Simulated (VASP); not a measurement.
# CdTe (F-43m) in VASP: single point with r2SCAN

Aim: the single point of CdTe with r2SCAN.

Program: VASP 6.6.1. These are calculated values, not measurements. Logs are shortened: lines on timing, memory, paths and dates and some standing lists are left out, and cuts for length are marked.

### Step 1. The cell of the first run

The structure is cubic, space group F-43m (No. 216). The conventional cell has a = 6.489 Å, b = 6.489 Å, c = 6.489 Å, α = 90.00°, β = 90.00°, γ = 90.00°. Cd (site symmetry -43m) has 4 Te at 2.81 Å within 3.7 Å. Te (site symmetry -43m) has 4 Cd at 2.81 Å within 3.7 Å.

### Step 2. Single point, r2SCAN

The input, POSCAR:

```
CdTe
1.0
    0.0000000000      3.2445742992      3.2445742992
    3.2445742992      0.0000000000      3.2445742992
    3.2445742992      3.2445742992      0.0000000000
Cd Te
1 1
Direct
    0.0000000000      0.0000000000      0.0000000000
    0.7500000000      0.7500000000      0.7500000000
```

The input, INCAR.step1:

```
PREC     = Accurate       # precision mode
ENCUT    = 550            # plane-wave cutoff, eV
ISMEAR   = 0              # smearing method
SIGMA    = 0.02           # smearing width, eV
LREAL    = F              # projectors in reciprocal space
LASPH    = T              # aspherical terms in the spheres
NELM     = 120            # most SCF steps
NBANDS   = 16             # bands
GGA      = PE             # functional
ALGO     = Normal         # electronic algorithm
EDIFF    = 1E-5           # SCF threshold, eV
LWAVE    = T              # write WAVECAR
LCHARG   = F              # write CHGCAR
GGA_COMPAT= F
```

The input, INCAR.step2:

```
PREC     = Accurate       # precision mode
ENCUT    = 550            # plane-wave cutoff, eV
EDIFF    = 1E-6           # SCF threshold, eV
ISMEAR   = 0              # smearing method
SIGMA    = 0.02           # smearing width, eV
LREAL    = F              # projectors in reciprocal space
LASPH    = T              # aspherical terms in the spheres
NELM     = 120            # most SCF steps
ALGO     = Normal         # electronic algorithm
ISIF     = 2              # what is computed and relaxed
LWAVE    = F              # write WAVECAR
LCHARG   = F              # write CHGCAR
METAGGA  = R2SCAN         # meta-GGA
LMIXTAU  = T            
NBANDS   = 16             # bands
ISTART   = 1            
GGA_COMPAT= F
```

The input, KPOINTS:

```
regular mesh
0
Gamma
  8 8 8
```

Potentials or basis: VASP PAW PBE potentials, release 64 (Cd, Te).

Command:

```console
$ cat potpaw_PBE.64/Cd/POTCAR potpaw_PBE.64/Te/POTCAR > POTCAR
$ cp INCAR.step1 INCAR
$ mpirun -np 1 vasp_std > vasp.out
$ cp INCAR.step2 INCAR
$ mpirun -np 1 vasp_std > vasp.out
```

OUTCAR:

```text
PREC = Accurate
   ENCUT = 550
   EDIFF = 1E-6
   ISMEAR = 0
   LREAL = F
   LASPH = T
   NELM = 120
   ISIF = 2
   METAGGA = R2SCAN
   ISTART = 1

 ion  position               nearest neighbor table
   1  0.000  0.000  0.000-   2 2.81   2 2.81   2 2.81   2 2.81
   2  0.750  0.750  0.750-   1 2.81   1 2.81   1 2.81   1 2.81

  LATTYP: Found a face centered cubic cell.
 ALAT       =     6.4891485984

  Lattice vectors:

 A1 = (   0.0000000000,   3.2445742992,   3.2445742992)
 A2 = (   3.2445742992,   0.0000000000,   3.2445742992)
 A3 = (   3.2445742992,   3.2445742992,   0.0000000000)

Analysis of symmetry for initial positions (statically):
=====================================================================
 Subroutine PRICEL returns:
 Original cell was already a primitive cell.

 Routine SETGRP: Setting up the symmetry group for a
 face centered cubic supercell.

 Subroutine GETGRP returns: Found 24 space group operations
 (whereof 24 operations were pure point group operations)
 out of a pool of 48 trial point group operations.

The static configuration has the point symmetry T_d .

Analysis of symmetry for dynamics (positions and initial velocities):
=====================================================================
 Subroutine PRICEL returns:
 Original cell was already a primitive cell.

 Routine SETGRP: Setting up the symmetry group for a
 face centered cubic supercell.

 Subroutine GETGRP returns: Found 24 space group operations
 (whereof 24 operations were pure point group operations)
 out of a pool of 48 trial point group operations.

The dynamic configuration has the point symmetry T_d .

 Subroutine INISYM returns: Found 24 space group operations
 (whereof 24 operations are pure point group operations),
 and found     1 'primitive' translations

----------------------------------------------------------------------------------------

                                     Primitive cell

  volume of cell :      68.3130

  direct lattice vectors                    reciprocal lattice vectors
     0.000000000  3.244574299  3.244574299    -0.154103421  0.154103421  0.154103421
     3.244574299  0.000000000  3.244574299     0.154103421 -0.154103421  0.154103421
     3.244574299  3.244574299  0.000000000     0.154103421  0.154103421 -0.154103421

  length of vectors
     4.588520978  4.588520978  4.588520978     0.266914955  0.266914955  0.266914955

  position of ions in fractional coordinates (direct lattice)
     0.000000000  0.000000000  0.000000000
     0.750000000  0.750000000  0.750000000

  ion indices of the primitive-cell ions
   primitive index   ion index
                 1           1
                 2           2

----------------------------------------------------------------------------------------

 KPOINTS: regular mesh

Automatic generation of k-mesh.
 Grid dimensions read from file:
 generate k-points for:    8    8    8

 Generating k-lattice:

  Cartesian coordinates                     Fractional coordinates (reciprocal lattice)
    -0.019262928  0.019262928  0.019262928     0.125000000  0.000000000  0.000000000
     0.019262928 -0.019262928  0.019262928     0.000000000  0.125000000  0.000000000
     0.019262928  0.019262928 -0.019262928     0.000000000  0.000000000  0.125000000

  Length of vectors
     0.033364369  0.033364369  0.033364369

  Shift w.r.t. Gamma in fractional coordinates (k-lattice)
     0.000000000  0.000000000  0.000000000

 Subroutine IBZKPT returns following result:
 ===========================================

 Found     29 irreducible k-points:

 Following reciprocal coordinates:
            Coordinates               Weight
  0.000000  0.000000  0.000000      1.000000
  0.125000  0.000000  0.000000      8.000000
  0.250000  0.000000  0.000000      8.000000
  0.375000  0.000000  0.000000      8.000000
  0.500000  0.000000  0.000000      4.000000
  0.125000  0.125000  0.000000      6.000000
[... 16 lines left out ...]
  0.500000  0.250000  0.125000     48.000000
 -0.375000  0.250000  0.125000     24.000000
 [... further k-points ...]
   k-points           NKPTS =     29   k-points in BZ     NKDIM =     29   number of bands    NBANDS=     16
   number of dos      NEDOS =    301   number of ions     NIONS =      2
   total plane-waves  NPLWV =  46656
   dimension x,y,z NGX =    36 NGY =   36 NGZ =   36
   dimension x,y,z NGXF=    72 NGYF=   72 NGZF=   72
   ions per type =               1   1
   NGX,Y,Z   is equivalent  to a cutoff of  13.04, 13.04, 13.04 a.u.
   NGXF,Y,Z  is equivalent  to a cutoff of  26.09, 26.09, 26.09 a.u.
 SYSTEM =  unknown system
   PREC   = accura    normal or accurate (medium, high low for compatibility)
   ISTART =      1    job   : 0-new  1-cont  2-samecut
   ICHARG =      0    charge: 1-file 2-atom 10-const
   ISPIN  =      1    spin polarized calculation?
   LNONCOLLINEAR =      F non collinear calculations
   LSORBIT =      F    spin-orbit coupling
   LASPH  =      T    aspherical Exc in radial PAW
   ENCUT  =  550.0 eV  40.42 Ry    6.36 a.u.   8.77  8.77  8.77*2*pi/ulx,y,z
   NELM   =    120;   NELMIN=  2; NELMDL=  0     # of ELM steps
   EDIFF  = 0.1E-05   stopping-criterion for ELM
   LREAL  =      F    real-space projection
   EDIFFG = 0.1E-04   stopping-criterion for IOM
   NSW    =      0    number of steps for IOM
   IBRION =     -1    ionic relax: 0-MD 1-quasi-New 2-CG
   NFREE  =      0    steps in history (QN), initial steepest desc. (CG)
   ISIF   =      2    stress and relaxation
   ISYM   =      2    0-nonsym 1-usesym 2-fastsym
   POTIM  = 0.5000    time-step for ionic-motion
   TEBEG  =    0.0;   TEEND  =   0.0 temperature during run
   PSTRESS=    0.0 pullay stress
   NELECT =      18.0000    total number of electrons
   NUPDOWN=      -1.0000    fix difference up-down
   EMIN   =  10.00;   EMAX   =-10.00  energy-range for DOS
   EFERMI =   0.00;   METHOD = LEGACY
   ISMEAR =     0;   SIGMA  =   0.02  broadening in eV -4-tet -1-fermi 0-gaus
   EFERMI_NEDOS =   21; number of points for ismear=-14 and -15
   IALGO  =     38    algorithm
   IMIX   =      4    mixing-type and parameters
     AMIX     =   0.40;   BMIX     =  1.00
     AMIX_MAG =   1.60;   BMIX_MAG =  1.00
  volume/ion in A,a.u.               =      34.16       230.50
  Fermi-wavevector in a.u.,A,eV,Ry     =   1.049537  1.983338 14.987210  1.101529
  Thomas-Fermi vector in A             =   2.184504
   LORBIT       =      0    0 simple, 1 ext, 2 COOP (PROOUT), +10 PAW based schemes
   METAGGA = R2SCAN    functional components
   LHFCALC =     F    Hartree Fock is set to
   AEXX    =    0.0000 exact exchange contribution
   IVDW    =     0    specifies the selected vdW correction
   LEPSILON=     F    determine dielectric tensor
   LRPA    =     F    only Hartree local field effects (RPA)
 non-spin polarized calculation
 Gauss-broadening in eV      SIGMA  =   0.02
  energy-cutoff  :      550.00
  volume of cell :       68.31
 maximum number of plane-waves:      2018
   NGX = 17   NGY = 17   NGZ = 17

 number of electron      17.9999997 magnetization

 Free energy of the ion-electron system (eV)
  ---------------------------------------------------
  ext. energy  EPLUGINS =         0.00000000
  ---------------------------------------------------
  free energy    TOTEN  =       -46.63471015 eV

  energy without entropy =      -46.63471015  energy(sigma->0) =      -46.63471015

 E-fermi :   2.2031     XC(G=0):  -9.0868

 val. band max:        2.0662094082   @ k =   0.0000   0.0000   0.0000
 cond. band min:       3.3273677495   @ k =   0.0000   0.0000   0.0000
 fundamental gap:      1.2611583413
 Fermi energy:         2.2030849465

 k-point     1 :       0.0000    0.0000    0.0000
  band No.  band energies     occupation
      1      -9.4400      2.00000
      2      -6.4815      2.00000
      3      -6.4815      2.00000
      4      -6.4815      2.00000
      5      -6.1995      2.00000
      6      -6.1995      2.00000
[... 8 lines left out ...]
     15      11.8902      0.00000
     16      11.8902      0.00000

 k-point     2 :       0.1250    0.0000    0.0000
  band No.  band energies     occupation
      1      -9.3801      2.00000
      2      -6.4698      2.00000
      3      -6.4698      2.00000
      4      -6.4320      2.00000
      5      -6.2003      2.00000
      6      -6.2003      2.00000
[... 8 lines left out ...]
     15      11.1664      0.00000
     16      11.1664      0.00000

 k-point     3 :       0.2500    0.0000    0.0000
  band No.  band energies     occupation
      1      -9.2352      2.00000
      2      -6.4437      2.00000
      3      -6.4437      2.00000
      4      -6.2672      2.00000
      5      -6.1997      2.00000
      6      -6.1997      2.00000
[... 8 lines left out ...]
     15      10.9657      0.00000
     16      10.9657      0.00000

 k-point     4 :       0.3750    0.0000    0.0000
  band No.  band energies     occupation
      1      -9.0922      2.00000
      2      -6.4214      2.00000
      3      -6.4214      2.00000
      4      -6.1943      2.00000
      5      -6.1943      2.00000
      6      -5.9972      2.00000
[... 8 lines left out ...]
     15      11.8280      0.00000
     16      11.8280      0.00000
[... 324 lines left out ...]
 k-point    22 :       0.3750    0.2500    0.1250
  band No.  band energies     occupation
      1      -9.1295      2.00000
      2      -6.4140      2.00000
      3      -6.4009      2.00000
      4      -6.2494      2.00000
      5      -6.1894      2.00000
      6      -6.1100      2.00000
[... 8 lines left out ...]
     15      12.4192      0.00000
     16      13.0743      0.00000

 k-point    23 :       0.5000    0.2500    0.1250
  band No.  band energies     occupation
      1      -9.0183      2.00000
      2      -6.3921      2.00000
      3      -6.3819      2.00000
      4      -6.2276      2.00000
      5      -6.1892      2.00000
      6      -5.8728      2.00000
[... 8 lines left out ...]
     15      12.6366      0.00000
     16      13.3175      0.00000

 k-point    24 :      -0.3750    0.2500    0.1250
  band No.  band energies     occupation
      1      -8.9736      2.00000
      2      -6.3856      2.00000
      3      -6.3745      2.00000
      4      -6.2153      2.00000
      5      -6.1937      2.00000
      6      -5.7280      2.00000
[... 8 lines left out ...]
     15      12.6909      0.00000
     16      13.3094      0.00000

 [... further k-points ...]

------------------------ aborting loop because EDIFF is reached ----------------------------------------

  FORCE on cell =-STRESS in cart. coord.  units (eV):
  Direction    XX          YY          ZZ          XY          YZ          ZX
  --------------------------------------------------------------------------------------
  -------------------------------------------------------------------------------------
  Total        0.6297685      0.6297685      0.6297685      0.0000000     -0.0000000      0.0000000
  in kB       14.7702673     14.7702673     14.7702673      0.0000000     -0.0000000      0.0000000
  external PRESSURE =      14.7702673 kB  Pullay stress =       0.0000000 kB

 VOLUME and BASIS-vectors are now :
 -----------------------------------------------------------------------------
  energy-cutoff  :      550.00
  volume of cell :       68.31
      direct lattice vectors                 reciprocal lattice vectors
     0.000000000  3.244574299  3.244574299    -0.154103421  0.154103421  0.154103421
     3.244574299  0.000000000  3.244574299     0.154103421 -0.154103421  0.154103421
     3.244574299  3.244574299  0.000000000     0.154103421  0.154103421 -0.154103421

 POSITION                                       TOTAL-FORCE (eV/Angst)
 -----------------------------------------------------------------------------------
      0.00000      0.00000      0.00000        -0.000000     -0.000000     -0.000000
      4.86686      4.86686      4.86686         0.000000      0.000000      0.000000
 -----------------------------------------------------------------------------------
    total drift:                               -0.000000     -0.000000     -0.000000

  FREE ENERGIE OF THE ION-ELECTRON SYSTEM (eV)
  ---------------------------------------------------
  free  energy   TOTEN  =       -46.6347101538 eV

  energy  without entropy=      -46.6347101538  energy(sigma->0) =      -46.63471015
```

It took 1.9 min on 1 thread of Intel Xeon (Emerald Rapids), shared host; peak memory 0.23 GiB.

What came out:

- Free energy: -46.6347 eV
- Pressure: 1.5 GPa
- Band gap on the k mesh: 1.26 eV

Caveat: the PAW data sets were made with another functional, which shifts forces and pressure a little; spin-orbit coupling is left out, which moves the levels of the heavy elements.
